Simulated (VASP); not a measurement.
# Si (Fd-3m) in VASP: single point with PBE

Aim: the single point of Si with PBE.

Everything below comes from runs of VASP 6.6.1. Logs are shortened: lines on timing, memory, paths and dates and some standing lists are left out, and cuts for length are marked.

**1. The cell of the first run**

It takes space group Fd-3m (No. 227, cubic). Conventional cell: a = 5.470 Å, b = 5.470 Å, c = 5.470 Å, α = 90.00°, β = 90.00°, γ = 90.00°. Within 3.1 Å of Si (site symmetry -43m) lie 4 Si at 2.37 Å.

**2. Single point, PBE**

INCAR reads:

```
SYSTEM = Si
ALGO = Normal ; EDIFF = 1E-6
ENCUT = 500 ; GGA = PE
GGA_COMPAT = .False. ; ISIF = 2
ISMEAR = 0 ; LASPH = .True.
LCHARG = .False. ; LREAL = .False.
LWAVE = .False. ; NBANDS = 26
NELM = 120 ; PREC = Accurate
SIGMA = 0.01
```

KPOINTS reads:

```
k-points
0
Gamma
  3 3 3
  0 0 0
```

POSCAR reads:

```
Si
1.0
    5.4697269700      0.0000000000      0.0000000000
    0.0000000000      5.4697269700      0.0000000000
    0.0000000000      0.0000000000      5.4697269700
Si
8
Direct
    0.2500000000      0.2500000000      0.7500000000
    0.2500000000      0.7500000000      0.2500000000
    0.7500000000      0.2500000000      0.2500000000
    0.7500000000      0.7500000000      0.7500000000
    0.0000000000      0.0000000000      0.5000000000
    0.0000000000      0.5000000000      0.0000000000
    0.5000000000      0.0000000000      0.0000000000
    0.5000000000      0.5000000000      0.5000000000
```

Potentials or basis: VASP PAW PBE potentials, release 64 (Si).

On the command line:

```console
> cat potpaw_PBE.64/Si/POTCAR > POTCAR
> mpirun -np 1 vasp_std > vasp.out
```

OUTCAR:

```text
SYSTEM = Si
   EDIFF = 1E-6
   ENCUT = 500
   GGA = PE
   ISIF = 2
   ISMEAR = 0
   LASPH = .True.
   LREAL = .False.
   NELM = 120
   PREC = Accurate

 ion  position               nearest neighbor table
   1  0.250  0.250  0.750-   5 2.37   6 2.37   7 2.37   8 2.37
   2  0.250  0.750  0.250-   5 2.37   6 2.37   7 2.37   8 2.37
   3  0.750  0.250  0.250-   5 2.37   6 2.37   7 2.37   8 2.37
   4  0.750  0.750  0.750-   5 2.37   6 2.37   7 2.37   8 2.37
   5  0.000  0.000  0.500-   1 2.37   2 2.37   3 2.37   4 2.37
   6  0.000  0.500  0.000-   1 2.37   2 2.37   3 2.37   4 2.37
   7  0.500  0.000  0.000-   1 2.37   2 2.37   3 2.37   4 2.37
   8  0.500  0.500  0.500-   1 2.37   2 2.37   3 2.37   4 2.37

  LATTYP: Found a simple cubic cell.
 ALAT       =     5.4697269700

  Lattice vectors:

 A1 = (   5.4697269700,   0.0000000000,   0.0000000000)
 A2 = (   0.0000000000,   5.4697269700,   0.0000000000)
 A3 = (   0.0000000000,   0.0000000000,   5.4697269700)

Analysis of symmetry for initial positions (statically):
=====================================================================
 Subroutine PRICEL returns following result:

  LATTYP: Found a face centered cubic cell.
 ALAT       =     5.4697269700

  Lattice vectors:

 A1 = (   2.7348634850,  -2.7348634850,   0.0000000000)
 A2 = (   2.7348634850,   0.0000000000,   2.7348634850)
 A3 = (   0.0000000000,  -2.7348634850,   2.7348634850)

   4 primitive cells build up your supercell.

 Routine SETGRP: Setting up the symmetry group for a
 simple cubic supercell.

 Subroutine GETGRP returns: Found 48 space group operations
 (whereof 24 operations were pure point group operations)
 out of a pool of 48 trial point group operations.

The static configuration has the point symmetry T_d .
 The point group associated with its full space group is O_h .

Analysis of symmetry for dynamics (positions and initial velocities):
=====================================================================
 Subroutine PRICEL returns following result:

  LATTYP: Found a face centered cubic cell.
 ALAT       =     5.4697269700

  Lattice vectors:

 A1 = (   2.7348634850,  -2.7348634850,   0.0000000000)
 A2 = (   2.7348634850,   0.0000000000,   2.7348634850)
 A3 = (   0.0000000000,  -2.7348634850,   2.7348634850)

   4 primitive cells build up your supercell.
[... 89 lines left out ...]
   LREAL  =      F    real-space projection
   EDIFFG = 0.1E-04   stopping-criterion for IOM
   NSW    =      0    number of steps for IOM
   IBRION =     -1    ionic relax: 0-MD 1-quasi-New 2-CG
   NFREE  =      0    steps in history (QN), initial steepest desc. (CG)
   ISIF   =      2    stress and relaxation
   ISYM   =      2    0-nonsym 1-usesym 2-fastsym
   POTIM  = 0.5000    time-step for ionic-motion
   TEBEG  =    0.0;   TEEND  =   0.0 temperature during run
   PSTRESS=    0.0 pullay stress
   NELECT =      32.0000    total number of electrons
   NUPDOWN=      -1.0000    fix difference up-down
   EMIN   =  10.00;   EMAX   =-10.00  energy-range for DOS
   EFERMI =   0.00;   METHOD = LEGACY
   ISMEAR =     0;   SIGMA  =   0.01  broadening in eV -4-tet -1-fermi 0-gaus
   EFERMI_NEDOS =   21; number of points for ismear=-14 and -15
   IALGO  =     38    algorithm
   IMIX   =      4    mixing-type and parameters
     AMIX     =   0.40;   BMIX     =  1.00
     AMIX_MAG =   1.60;   BMIX_MAG =  1.00
  volume/ion in A,a.u.               =      20.46       138.04
  Fermi-wavevector in a.u.,A,eV,Ry     =   0.950224  1.795662 12.285041  0.902925
  Thomas-Fermi vector in A             =   2.078580
   LORBIT       =      0    0 simple, 1 ext, 2 COOP (PROOUT), +10 PAW based schemes
   GGA     = PE    functional components
   LHFCALC =     F    Hartree Fock is set to
   AEXX    =    0.0000 exact exchange contribution
   IVDW    =     0    specifies the selected vdW correction
   LEPSILON=     F    determine dielectric tensor
   LRPA    =     F    only Hartree local field effects (RPA)
 non-spin polarized calculation
 Gauss-broadening in eV      SIGMA  =   0.01
  energy-cutoff  :      500.00
  volume of cell :      163.64
 maximum number of plane-waves:      4173
 NGX is ok and might be reduce to    40

 number of electron      31.9999997 magnetization

 Free energy of the ion-electron system (eV)
  ---------------------------------------------------
  ext. energy  EPLUGINS =         0.00000000
  ---------------------------------------------------
  free energy    TOTEN  =       -43.28293555 eV

  energy without entropy =      -43.28293555  energy(sigma->0) =      -43.28293555

 E-fermi :   5.7004     XC(G=0):  -9.3194

 val. band max:        5.6206836015   @ k =   0.0000   0.0000   0.0000
 cond. band min:       6.3690689515   @ k =   0.0000   0.0000   0.0000
 fundamental gap:      0.7483853500
 Fermi energy:         5.7003741463

 k-point     1 :       0.0000    0.0000    0.0000
  band No.  band energies     occupation
      1      -6.1922      2.00000
      2      -2.1249      2.00000
      3      -2.1249      2.00000
      4      -2.1249      2.00000
      5      -2.1249      2.00000
      6      -2.1249      2.00000
[... 105 lines left out ...]
     25       9.6786      0.00000
     26      10.2208      0.00000

------------------------ aborting loop because EDIFF is reached ----------------------------------------

  FORCE on cell =-STRESS in cart. coord.  units (eV):
  Direction    XX          YY          ZZ          XY          YZ          ZX
  --------------------------------------------------------------------------------------
  -------------------------------------------------------------------------------------
  Total        0.0499653      0.0499653      0.0499653     -0.0000000     -0.0000000     -0.0000000
  in kB        0.4891953      0.4891953      0.4891953     -0.0000000     -0.0000000     -0.0000000
  external PRESSURE =       0.4891953 kB  Pullay stress =       0.0000000 kB

 VOLUME and BASIS-vectors are now :
 -----------------------------------------------------------------------------
  energy-cutoff  :      500.00
  volume of cell :      163.64
      direct lattice vectors                 reciprocal lattice vectors
     5.469726970  0.000000000  0.000000000     0.182824482  0.000000000  0.000000000
     0.000000000  5.469726970  0.000000000     0.000000000  0.182824482  0.000000000
     0.000000000  0.000000000  5.469726970     0.000000000  0.000000000  0.182824482

 POSITION                                       TOTAL-FORCE (eV/Angst)
 -----------------------------------------------------------------------------------
      1.36743      1.36743      4.10230        -0.000000      0.000000     -0.000000
      1.36743      4.10230      1.36743        -0.000000      0.000000     -0.000000
      4.10230      1.36743      1.36743         0.000000      0.000000      0.000000
      4.10230      4.10230      4.10230         0.000000      0.000000     -0.000000
      0.00000      0.00000      2.73486        -0.000000     -0.000000     -0.000000
      0.00000      2.73486      0.00000        -0.000000     -0.000000      0.000000
      2.73486      0.00000      0.00000         0.000000     -0.000000      0.000000
      2.73486      2.73486      2.73486         0.000000     -0.000000      0.000000
 -----------------------------------------------------------------------------------
    total drift:                                0.000000      0.000000      0.000000

  FREE ENERGIE OF THE ION-ELECTRON SYSTEM (eV)
  ---------------------------------------------------
  free  energy   TOTEN  =       -43.2829355454 eV

  energy  without entropy=      -43.2829355454  energy(sigma->0) =      -43.28293555
```

Run time: 14 s. Hardware: 1 thread of Intel Xeon (Emerald Rapids), shared host; peak memory 0.23 GiB.

What came out:

```yaml
Free_energy: -43.2829 eV
Pressure: 0.0 GPa
Band_gap_on_the_k_mesh: 0.75 eV
```

Levels at points of the mesh, in eV from the valence-band top:
```tsv
k point	band 13	band 14	band 15	band 16	band 17	band 18	band 19	band 20
(0.00, 0.00, 0.00)	-2.79	0.00	0.00	0.00	0.75	0.75	0.75	0.75
```

Caveat: an odd mesh through Γ misses points on the zone boundary, where band edges can lie.
